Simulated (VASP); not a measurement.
Crystal: NiO.

```xyz
4
Lattice="2.7831 0.0000 0.0000 -1.3915 2.4102 2.7161 0.0000 0.0000 5.4323" Properties=species:S:1:pos:R:3 pbc="T T T"
Ni    0.0000    0.0000    0.0000
Ni    0.0000    0.0000    2.7161
O     1.3915    0.8034    1.3581
O     1.3915    0.8034    4.0742
```

Base run:

* Program: VASP 6.6.1
* Functional: LDA
* Potentials or basis: VASP PAW LDA potentials, release 64 (Ni, O)
* Cutoff: 600 eV
* k mesh: 8 × 8 × 8
* Occupations: gaussian, width 0.05 eV
* Spin: collinear spin, ferromagnetic start
* Starting moments: [1.7, 1.7, 0.44, 0.44] μB
* Hubbard terms: Ni d U = 3.0 eV

Its results: band gap on the k mesh zero (filled and empty bands overlap); pressure -13.6 GPa; largest force 0.003 eV/Å.

Task: The run is repeated on the same cell with these changes: spin from collinear spin, ferromagnetic start to no spin polarisation; further incar settings from ALGO = Normal; EDIFF = 1e-06; NBANDS = 28 to ALGO = Normal; EDIFF = 1e-06; NBANDS = 24. What comes out?

Result: Band gap on the k mesh zero (bands 16 and 17 overlap by 0.36 eV); pressure -24.1 GPa; largest force 0.045 eV/Å.

Caveats: the stress differs along the axes, from -19 to -11 GPa (at least some runs); the stress differs along the axes, from -30 to -21 GPa (at least some runs); U without spin polarisation on a metal has little footing (at least some runs).

Time and hardware: of two timed runs behind this (LDA+U single point; inputs of 4 atoms), the shorter took 3.6 min of wall time and the longer 10 min, on one MPI rank of virtual AMD Turin. Launch command: `mpirun -np 1 vasp_std > vasp.out`. The hosts were shared with other jobs.
